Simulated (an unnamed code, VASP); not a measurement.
# SiC20 in VASP and in the unnamed code

INCAR

```
SYSTEM = SiC20
ALGO     = Normal         ! electronic algorithm
DIPOL    = 0.5 0.5 0.306
EDIFF    = 1E-7           ! SCF threshold, eV
ENCUT    = 520            ! plane-wave cutoff, eV
GGA      = PE             ! functional
IDIPOL   = 3            
ISIF     = 2              ! what is computed and relaxed
ISMEAR   = 0              ! smearing method
IVDW     = 12             ! dispersion correction
LASPH    = .True.         ! aspherical terms in the spheres
LCHARG   = .True.         ! write CHGCAR
LDIPOL   = .True.       
LELF     = .True.         ! ELF
LREAL    = Auto         
LVACPOTAV= .True.       
LVHAR    = .True.       
LWAVE    = .False.        ! write WAVECAR
NBANDS   = 58             ! bands
NELM     = 60             ! most SCF steps
PREC     = Accurate       ! precision mode
SIGMA    = 0.1            ! smearing width, eV
```

The input KPOINTS:

```
k-points
0
Gamma
  6 4 1
  0 0 0
```

POSCAR

```
SiC20
1.0
    4.9300510483      0.0000000000      0.0000000000
   -1.2325127621      7.0736882673      0.0000000000
    0.0000000000      0.0000000000     22.1293523549
C Si
20 1
Direct
    0.3858166895      0.5432667578      0.1807554029
    0.8858166895      0.5432667578      0.1807554029
    0.2722014076      0.0888056305      0.2267404590
    0.7722014076      0.0888056305      0.2267404590
    0.4009962183      0.6039848731      0.2420688497
    0.9009962183      0.6039848731      0.2420688497
    0.0297911243      0.1191644973      0.2573972018
    0.5297911243      0.1191644973      0.2573972018
    0.1585861258      0.6343445031      0.2727255152
    0.6585861258      0.6343445031      0.2727255152
    0.0461074868      0.1844301691      0.3199090572
    0.5461074868      0.1844301691      0.3199090572
    0.1537589873      0.6150359018      0.3368154657
    0.6537589873      0.6150359018      0.3368154657
    0.3084764848      0.2339064522      0.3480645378
    0.8084764848      0.2339064522      0.3480645378
    0.3880568074      0.5522270554      0.3629961795
    0.8880568074      0.5522270554      0.3629961795
    0.3445502047      0.3782016492      0.3944694004
    0.8445502047      0.3782016492      0.3944694004
    0.7195502047      1.1282016492      0.5481114928
```

Input for the unnamed code:

```yaml
crystal:
  lattice:
    - [4.9300510483, 0.0, 0.0]
    - [-1.2325127621, 7.0736882673, 0.0]
    - [0.0, 0.0, 22.1293523549]
  atoms:
    - { symbol: C, position: [0.3858166895, 0.5432667578, 0.1807554029] }
    - { symbol: C, position: [0.8858166895, 0.5432667578, 0.1807554029] }
    - { symbol: C, position: [0.2722014076, 0.0888056305, 0.226740459] }
    - { symbol: C, position: [0.7722014076, 0.0888056305, 0.226740459] }
    - { symbol: C, position: [0.4009962183, 0.6039848731, 0.2420688497] }
    - { symbol: C, position: [0.9009962183, 0.6039848731, 0.2420688497] }
    - { symbol: C, position: [0.0297911243, 0.1191644973, 0.2573972018] }
    - { symbol: C, position: [0.5297911243, 0.1191644973, 0.2573972018] }
    - { symbol: C, position: [0.1585861258, 0.6343445031, 0.2727255152] }
    - { symbol: C, position: [0.6585861258, 0.6343445031, 0.2727255152] }
    - { symbol: C, position: [0.0461074868, 0.1844301691, 0.3199090572] }
    - { symbol: C, position: [0.5461074868, 0.1844301691, 0.3199090572] }
    - { symbol: C, position: [0.1537589873, 0.6150359018, 0.3368154657] }
    - { symbol: C, position: [0.6537589873, 0.6150359018, 0.3368154657] }
    - { symbol: C, position: [0.3084764848, 0.2339064522, 0.3480645378] }
    - { symbol: C, position: [0.8084764848, 0.2339064522, 0.3480645378] }
    - { symbol: C, position: [0.3880568074, 0.5522270554, 0.3629961795] }
    - { symbol: C, position: [0.8880568074, 0.5522270554, 0.3629961795] }
    - { symbol: C, position: [0.3445502047, 0.3782016492, 0.3944694004] }
    - { symbol: C, position: [0.8445502047, 0.3782016492, 0.3944694004] }
    - { symbol: Si, position: [0.7195502047, 1.1282016492, 0.5481114928] }
basis:
  ecutwfc: 420
kpoints:
  mp_grid: { grid: [6, 4, 1] }
hamiltonian:
  xc: pbe
  pseudopotentials: { kind: paw, paw: { folder: soft_1 } }
  dispersion: d3bj
scf:
  occupations: { method: gaussian, width: 0.1 }
output:
  forces: true
  eigenvalues: true
efield:
  axis: 3
  dipole_correction: true
  ramp_width: 0.04
```

Alike in both runs: task single point; functional PBE; dispersion D3(BJ); k mesh 6 × 4 × 1; occupations gaussian, width 0.1 eV; no spin polarisation.

|  | VASP | unnamed code |
| --- | --- | --- |
| version | VASP 6.6.1 | unnamed code |
| potentials or method | VASP PAW PBE potentials, release 64 (C, Si) | scalar-relativistic, plane waves, PAW |
| plane-wave cutoff (eV) | 520 | 420 |
| valence electrons in the cell | 84 | 84 |

|  | VASP | unnamed code | unnamed code less VASP |
| --- | --- | --- | --- |
| gap on the k mesh at the Fermi level (eV) | none | none | - |
| rms of the force components (eV/Å) | 0.730 | 0.740 | +0.0098 |
| work function, face that differs most (eV) | 4.11 | 4.12 | +0.002 |

Atom by atom the forces differ by 0.020 eV/Å (rms over components). A gap of «none» marks a metal or a gap that the smearing closes. The unnamed code's warnings: vacuum below fermi.

How long it took:

|  | VASP | unnamed code |
| --- | --- | --- |
| wall time | not given | 58 s |
| run on | 1 core | 4 threads |
| processor | AMD EPYC 9R45 (Zen 5) | Intel Xeon Platinum 8488C (Sapphire Rapids) |
| launch command | `mpirun -np 1 vasp_std > vasp.out` | `dft run input.yaml --threads 4 --pin off --max-ram 12288MiB --backend cpu --events-out ev --progress --plain --runs-dir out` |

Each run was timed once on a host shared with other jobs, which can slow it. A time includes anything else that the run computed. The unnamed code was a development build.
